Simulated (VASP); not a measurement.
Here is a VASP 6.6.1 calculation.

INCAR

```
PREC = Accurate
ENCUT = 520
EDIFF = 1E-6
ISMEAR = -1
SIGMA = 0.05
LREAL = F
LASPH = T
NELM = 200
ALGO = Normal
ISIF = 2
LWAVE = F
LCHARG = F
ISPIN = 2
MAGMOM = 0 0 1 0 0 0 0 0 0
LORBIT = 11
LMAXMIX = 4
GGA = PS
NBANDS = 52
NELECT = 73.0
ISYM = 0
GGA_COMPAT = F
```

File KPOINTS:

```
Automatic mesh
0
Gamma
  1 1 1
  0.25 0.25 0.25
```

The input POSCAR:

```
Ba2ScSnO5
1.0
    8.2443890000      0.0000000000      0.0000000000
    0.0000000000      4.1221940000      0.0000000000
    0.0000000000      0.0000000000      4.1221940000
Ba Sc Sn O
2 1 1 5
Direct
    0.0004300000      0.0230500000      0.9488060000
    0.5202190000      0.0119500000      0.0134240000
    0.2375290000      0.5014230000      0.4753160000
    0.7464160000      0.4508030000      0.5135860000
    0.7571880000      0.5075870000      0.0245080000
    0.9934690000      0.5307950000      0.4955810000
    0.4968830000      0.5550890000      0.5351590000
    0.2638690000      0.9730420000      0.4579830000
    0.7720490000      0.0316860000      0.4788800000
```

Potentials or basis: VASP PAW PBE potentials, release 64 (Ba_sv, Sc_sv, Sn_d, O).

The run is started by

```bash
$ cat potpaw_PBE.64/Ba_sv/POTCAR potpaw_PBE.64/Sc_sv/POTCAR potpaw_PBE.64/Sn_d/POTCAR potpaw_PBE.64/O/POTCAR > POTCAR
$ mpirun -np 1 vasp_std > vasp.out
```

(1) Predict the site moments.

(2) Estimate the net moment.

(3) What does it give for the largest force?

## Answers

(1) Ba -0.00, +0.00; Sc -0.03; Sn +0.00; O +0.17, +0.14, +0.23, +0.19, +0.15 μB.

(2) 1.00 μB per cell.

(3) 9.266 eV/Å.

Caveat: the k points lie up to 0.76 Å⁻¹ apart; the cell carries a net charge on a neutralising background, which shifts energy and pressure; the PAW data sets were made with another functional, which shifts forces and pressure a little.

Time and hardware: the PBEsol single point behind this (9 atoms in its input) took 1.8 min of wall time on one MPI rank of Intel Xeon (Emerald Rapids). The host was shared with other jobs, which can slow a run.
